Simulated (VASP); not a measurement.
# Pt (C2/m) in VASP: single point with PBE

Aim: the single point of Pt with PBE.

Program: VASP 6.6.1. These are calculated values, not measurements. Logs are shortened: lines on timing, memory, paths and dates and some standing lists are left out, and cuts for length are marked.

## (1) The cell of the first run

The structure is monoclinic, space group C2/m (No. 12). The conventional cell has a = 4.828 Å, b = 2.787 Å, c = 2.811 Å, α = 90.00°, β = 124.60°, γ = 90.00°. Pt (site symmetry 2/m) has 12 Pt at 2.79 to 2.82 Å within 3.7 Å.

## (2) Single point, PBE

Contents of INCAR:

```
ALGO     = Normal         # electronic algorithm
EDIFF    = 1E-6           # SCF threshold, eV
ENCUT    = 500            # plane-wave cutoff, eV
GGA      = PE             # functional
GGA_COMPAT= F            
ISIF     = 2              # what is computed and relaxed
ISMEAR   = 0              # smearing method
LASPH    = T              # aspherical terms in the spheres
LCHARG   = F              # write CHGCAR
LREAL    = F              # projectors in reciprocal space
LWAVE    = F              # write WAVECAR
NBANDS   = 28             # bands
NELM     = 120            # most SCF steps
PREC     = Accurate       # precision mode
SIGMA    = 0.1            # smearing width, eV
```

Contents of KPOINTS:

```
k-points
0
Gamma
  9 9 15
```

Contents of POSCAR:

```
Pt
1.0
    5.5744659548      0.0000095156      0.0135554836
   -2.7872247366      4.8276338872     -0.0135554836
   -1.3879931522      0.8013582201      2.3092968540
Pt
4
Direct
    0.0000000000      0.5000000000      0.0000000000
    0.5000000000      0.5000000000      0.0000000000
    0.0000000000      0.0000000000      0.0000000000
    0.5000000000      0.0000000000      0.0000000000
```

Potentials or basis: VASP PAW PBE potentials, release 64 (Pt).

Run with:

```bash
cat potpaw_PBE.64/Pt/POTCAR > POTCAR
mpirun -np 1 vasp_std > vasp.out
```

OUTCAR:

```text
EDIFF = 1E-6
   ENCUT = 500
   GGA = PE
   ISIF = 2
   ISMEAR = 0
   LASPH = T
   LREAL = F
   NELM = 120
   PREC = Accurate

 ion  position               nearest neighbor table
   1  0.000  0.500  0.000-   3 2.79   3 2.79   2 2.79   2 2.79   4 2.79   4 2.79   3 2.82   3 2.82
                             2 2.82   2 2.82
   2  0.500  0.500  0.000-   4 2.79   4 2.79   1 2.79   1 2.79   3 2.79   3 2.79   4 2.82   4 2.82
                             1 2.82   1 2.82
   3  0.000  0.000  0.000-   1 2.79   1 2.79   4 2.79   4 2.79   2 2.79   2 2.79   1 2.82   1 2.82
                             4 2.82   4 2.82
   4  0.500  0.000  0.000-   2 2.79   2 2.79   3 2.79   3 2.79   1 2.79   1 2.79   2 2.82   2 2.82
                             3 2.82   3 2.82

  LATTYP: Found a base centered monoclinic cell.
 ALAT       =     7.9487544052
 B/A-ratio  =     0.7013026384
 C/A-ratio  =     0.3536365305
 COS(beta)  =    -0.0175031487

  Lattice vectors:

 A1 = (  -1.3992315844,   4.0262756671,  -2.3228523376)
 A2 = (  -4.1864728026,  -0.8013677357,  -2.3228523376)
 A3 = (  -1.3879931522,   0.8013582201,   2.3092968540)

Analysis of symmetry for initial positions (statically):
=====================================================================
 Subroutine PRICEL returns following result:

  LATTYP: Found a base centered monoclinic cell.
 ALAT       =     4.8276434027
 B/A-ratio  =     0.5773502692
 C/A-ratio  =     0.5822654441
 COS(beta)  =    -0.5678559053

  Lattice vectors:

 A1 = (   1.3936123683,  -2.4138169436,   0.0067777418)
 A2 = (   2.7872329774,   0.0000047578,   0.0067777418)
 A3 = (  -1.3879931522,   0.8013582201,   2.3092968540)

   4 primitive cells build up your supercell.

 Routine SETGRP: Setting up the symmetry group for a
 base centered monoclinic supercell.

 Subroutine GETGRP returns: Found  4 space group operations
 (whereof  4 operations were pure point group operations)
 out of a pool of  4 trial point group operations.

The static configuration has the point symmetry C_2h.

Analysis of symmetry for dynamics (positions and initial velocities):
=====================================================================
 Subroutine PRICEL returns following result:

  LATTYP: Found a base centered monoclinic cell.
 ALAT       =     4.8276434027
 B/A-ratio  =     0.5773502692
 C/A-ratio  =     0.5822654441
 COS(beta)  =    -0.5678559053

  Lattice vectors:

 A1 = (   1.3936123683,  -2.4138169436,   0.0067777418)
 A2 = (   2.7872329774,   0.0000047578,   0.0067777418)
 A3 = (  -1.3879931522,   0.8013582201,   2.3092968540)

   4 primitive cells build up your supercell.

 Routine SETGRP: Setting up the symmetry group for a
 base centered monoclinic supercell.

 Subroutine GETGRP returns: Found  4 space group operations
 (whereof  4 operations were pure point group operations)
 out of a pool of  4 trial point group operations.

The dynamic configuration has the point symmetry C_2h.

 Subroutine INISYM returns: Found  4 space group operations
 (whereof  4 operations are pure point group operations),
 and found     4 'primitive' translations

----------------------------------------------------------------------------------------

                                     Primitive cell

  volume of cell :      15.5669

  direct lattice vectors                    reciprocal lattice vectors
     1.393612368 -2.413816944  0.006777742    -0.000348200 -0.414079773  0.143482173
     2.787232977  0.000004758  0.006777742     0.358429502  0.207341436  0.143482173
    -1.387993152  0.801358220  2.309296854    -0.001050962  0.000606773  0.432190010

  length of vectors
     2.787241218  2.787241218  2.810969930     0.438234313  0.438234313  0.432191713

  position of ions in fractional coordinates (direct lattice)
     1.000000000  0.000000000  1.000000000

  ion indices of the primitive-cell ions
   primitive index   ion index
                 1           1

----------------------------------------------------------------------------------------

 KPOINTS: k-points

Automatic generation of k-mesh.
 Grid dimensions read from file:
 generate k-points for:    9    9   15

 Generating k-lattice:

  Cartesian coordinates                     Fractional coordinates (reciprocal lattice)
     0.019912750  0.011518969  0.007971232     0.111111111 -0.000000000  0.000000000
     0.000019344  0.023004432 -0.007971232    -0.000000000  0.111111111  0.000000000
    -0.000070064  0.000040452  0.028812667     0.000000000 -0.000000000  0.066666667

  Length of vectors
     0.024346351  0.024346351  0.028812781

  Shift w.r.t. Gamma in fractional coordinates (k-lattice)
     0.000000000  0.000000000  0.000000000

 Subroutine IBZKPT returns following result:
 ===========================================

 Found    340 irreducible k-points:

 Following reciprocal coordinates:
            Coordinates               Weight
  0.000000  0.000000  0.000000      1.000000
  0.111111 -0.000000  0.000000      4.000000
  0.222222  0.000000  0.000000      4.000000
  0.333333 -0.000000  0.000000      4.000000
  0.444444  0.000000  0.000000      4.000000
  0.111111  0.111111 -0.000000      2.000000
[... 16 lines left out ...]
 -0.333333  0.333333 -0.000000      2.000000
  0.444444  0.444444 -0.000000      2.000000
 [... further k-points ...]
   k-points           NKPTS =    340   k-points in BZ     NKDIM =    340   number of bands    NBANDS=     28
   number of dos      NEDOS =    301   number of ions     NIONS =      4
   total plane-waves  NPLWV =  42336
   dimension x,y,z NGX =    42 NGY =   42 NGZ =   24
   dimension x,y,z NGXF=    84 NGYF=   84 NGZF=   48
   ions per type =               4
   NGX,Y,Z   is equivalent  to a cutoff of  12.53, 12.53, 14.19 a.u.
   NGXF,Y,Z  is equivalent  to a cutoff of  25.05, 25.05, 28.39 a.u.
 SYSTEM =  unknown system
   PREC   = accura    normal or accurate (medium, high low for compatibility)
   ISTART =      0    job   : 0-new  1-cont  2-samecut
   ICHARG =      2    charge: 1-file 2-atom 10-const
   ISPIN  =      1    spin polarized calculation?
   LNONCOLLINEAR =      F non collinear calculations
   LSORBIT =      F    spin-orbit coupling
   LASPH  =      T    aspherical Exc in radial PAW
   ENCUT  =  500.0 eV  36.75 Ry    6.06 a.u.  10.16 10.16  5.13*2*pi/ulx,y,z
   NELM   =    120;   NELMIN=  2; NELMDL= -5     # of ELM steps
   EDIFF  = 0.1E-05   stopping-criterion for ELM
   LREAL  =      F    real-space projection
   EDIFFG = 0.1E-04   stopping-criterion for IOM
   NSW    =      0    number of steps for IOM
   IBRION =     -1    ionic relax: 0-MD 1-quasi-New 2-CG
   NFREE  =      0    steps in history (QN), initial steepest desc. (CG)
   ISIF   =      2    stress and relaxation
   ISYM   =      2    0-nonsym 1-usesym 2-fastsym
   POTIM  = 0.5000    time-step for ionic-motion
   TEBEG  =    0.0;   TEEND  =   0.0 temperature during run
   PSTRESS=    0.0 pullay stress
   NELECT =      40.0000    total number of electrons
   NUPDOWN=      -1.0000    fix difference up-down
   EMIN   =  10.00;   EMAX   =-10.00  energy-range for DOS
   EFERMI =   0.00;   METHOD = LEGACY
   ISMEAR =     0;   SIGMA  =   0.10  broadening in eV -4-tet -1-fermi 0-gaus
   EFERMI_NEDOS =   21; number of points for ismear=-14 and -15
   IALGO  =     38    algorithm
   IMIX   =      4    mixing-type and parameters
     AMIX     =   0.40;   BMIX     =  1.00
     AMIX_MAG =   1.60;   BMIX_MAG =  1.00
  volume/ion in A,a.u.               =      15.57       105.05
  Fermi-wavevector in a.u.,A,eV,Ry     =   1.412561  2.669352 27.148075  1.995327
  Thomas-Fermi vector in A             =   2.534297
   LORBIT       =      0    0 simple, 1 ext, 2 COOP (PROOUT), +10 PAW based schemes
   GGA     = PE    functional components
   LHFCALC =     F    Hartree Fock is set to
   AEXX    =    0.0000 exact exchange contribution
   IVDW    =     0    specifies the selected vdW correction
   LEPSILON=     F    determine dielectric tensor
   LRPA    =     F    only Hartree local field effects (RPA)
 non-spin polarized calculation
 Gauss-broadening in eV      SIGMA  =   0.10
  energy-cutoff  :      500.00
  volume of cell :       62.27
 maximum number of plane-waves:      1598
 NGX is ok and might be reduce to    42

 number of electron      40.0000005 magnetization

 Free energy of the ion-electron system (eV)
  ---------------------------------------------------
  ext. energy  EPLUGINS =         0.00000000
  ---------------------------------------------------
  free energy    TOTEN  =       -24.39883402 eV

  energy without entropy =      -24.35869237  energy(sigma->0) =      -24.37876320

 E-fermi :  10.6636     XC(G=0): -13.3004

 val. band max:       10.6623896971   @ k =   0.4444   0.0000   0.4667
 cond. band min:      10.6635791508   @ k =   0.2222  -0.2222   0.2000
 fundamental gap:      0.0011894536
 Fermi energy:        10.6635758157

 k-point     1 :       0.0000    0.0000    0.0000
  band No.  band energies     occupation
      1       0.8009      2.00000
      2       3.6770      2.00000
      3       3.6770      2.00000
      4       3.9262      2.00000
      5       4.3689      2.00000
      6       6.8849      2.00000
[... 20 lines left out ...]
     27      19.1447      0.00000
     28      21.8552      0.00000

 k-point     2 :       0.1111   -0.0000    0.0000
  band No.  band energies     occupation
      1       0.9226      2.00000
      2       3.6761      2.00000
      3       3.7735      2.00000
      4       4.0027      2.00000
      5       4.4348      2.00000
      6       6.8795      2.00000
[... 20 lines left out ...]
     27      19.2647      0.00000
     28      22.0889      0.00000

 k-point     3 :       0.2222    0.0000    0.0000
  band No.  band energies     occupation
      1       1.2771      2.00000
      2       3.6455      2.00000
      3       4.0448      2.00000
      4       4.2105      2.00000
      5       4.6412      2.00000
      6       6.7222      2.00000
[... 20 lines left out ...]
     27      19.3892      0.00000
     28      22.1310      0.00000

 k-point     4 :       0.3333   -0.0000    0.0000
  band No.  band energies     occupation
      1       1.8273      2.00000
      2       3.4951      2.00000
      3       4.4164      2.00000
      4       4.4773      2.00000
      5       5.0126      2.00000
      6       6.4550      2.00000
[... 20 lines left out ...]
     27      20.8347      0.00000
     28      22.7498      0.00000

 k-point     5 :       0.4444    0.0000    0.0000
  band No.  band energies     occupation
      1       2.4894      2.00000
      2       3.1049      2.00000
      3       4.6936      2.00000
      4       4.7003      2.00000
      5       5.5387      2.00000
      6       6.0893      2.00000
[... 20 lines left out ...]
     27      22.8873      0.00000
     28      23.8342      0.00000

 k-point     6 :       0.1111    0.1111   -0.0000
  band No.  band energies     occupation
      1       1.1243      2.00000
      2       3.7691      2.00000
      3       3.7691      2.00000
      4       4.1514      2.00000
      5       4.5793      2.00000
      6       6.9282      2.00000
[... 463 lines left out ...]
      5       5.4769      2.00000
      6       5.8885      2.00000
[... 20 lines left out ...]
     27      23.1322      0.00000
     28      24.3412      0.00000

 k-point    22 :      -0.4444    0.3333   -0.0000
  band No.  band energies     occupation
      1       2.6637      2.00000
      2       4.1268      2.00000
      3       4.3993      2.00000
      4       5.0321      2.00000
      5       5.1534      2.00000
      6       6.0283      2.00000
[... 20 lines left out ...]
     27      23.5012      0.00000
     28      25.0909      0.00000

 k-point    23 :      -0.3333    0.3333   -0.0000
  band No.  band energies     occupation
      1       2.1637      2.00000
      2       4.1628      2.00000
      3       4.5132      2.00000
      4       4.5132      2.00000
      5       4.9290      2.00000
      6       6.2362      2.00000
[... 20 lines left out ...]
     27      24.7560      0.00000
     28      25.0657      0.00000

 k-point    24 :       0.4444    0.4444   -0.0000
  band No.  band energies     occupation
      1       3.5390      2.00000
      2       3.5390      2.00000
      3       4.6408      2.00000
      4       5.3820      2.00000
      5       5.5743      2.00000
      6       5.5743      2.00000
[... 20 lines left out ...]
     27      22.2337      0.00000
     28      24.7176      0.00000

 [... further k-points ...]

------------------------ aborting loop because EDIFF is reached ----------------------------------------

  FORCE on cell =-STRESS in cart. coord.  units (eV):
  Direction    XX          YY          ZZ          XY          YZ          ZX
  --------------------------------------------------------------------------------------
  -------------------------------------------------------------------------------------
  Total        0.5830963      0.5774670     -0.1934918     -0.0048751      0.0004641     -0.0008041
  in kB       15.0033259     14.8584812     -4.9786299     -0.1254392      0.0119426     -0.0206903
  external PRESSURE =       8.2943924 kB  Pullay stress =       0.0000000 kB

 VOLUME and BASIS-vectors are now :
 -----------------------------------------------------------------------------
  energy-cutoff  :      500.00
  volume of cell :       62.27
      direct lattice vectors                 reciprocal lattice vectors
     5.574465955  0.000009516  0.013555484     0.179214751  0.103670718  0.071741086
    -2.787224737  4.827633887 -0.013555484     0.000174100  0.207039886 -0.071741086
    -1.387993152  0.801358220  2.309296854    -0.001050962  0.000606773  0.432190010

 POSITION                                       TOTAL-FORCE (eV/Angst)
 -----------------------------------------------------------------------------------
     -1.39361      2.41382     -0.00678        -0.000000      0.000000     -0.000000
      1.39362      2.41382      0.00000        -0.000000     -0.000000      0.000000
      0.00000      0.00000      0.00000         0.000000      0.000000     -0.000000
      2.78723      0.00000      0.00678         0.000000     -0.000000      0.000000
 -----------------------------------------------------------------------------------
    total drift:                                0.000000     -0.000000     -0.000000

  FREE ENERGIE OF THE ION-ELECTRON SYSTEM (eV)
  ---------------------------------------------------
  free  energy   TOTEN  =       -24.3988340242 eV

  energy  without entropy=      -24.3586923697  energy(sigma->0) =      -24.37876320
```

It took 17 min on 1 thread of Oxide Virtual Turin-like, shared host; peak memory 0.47 GiB.

Results:

* Free energy: -24.3988 eV
* Pressure: 0.8 GPa
* Band gap on the k mesh: zero (bands 20 and 21 overlap by 1.45 eV)

Caveat: spin-orbit coupling is left out, which moves the levels of the heavy elements.
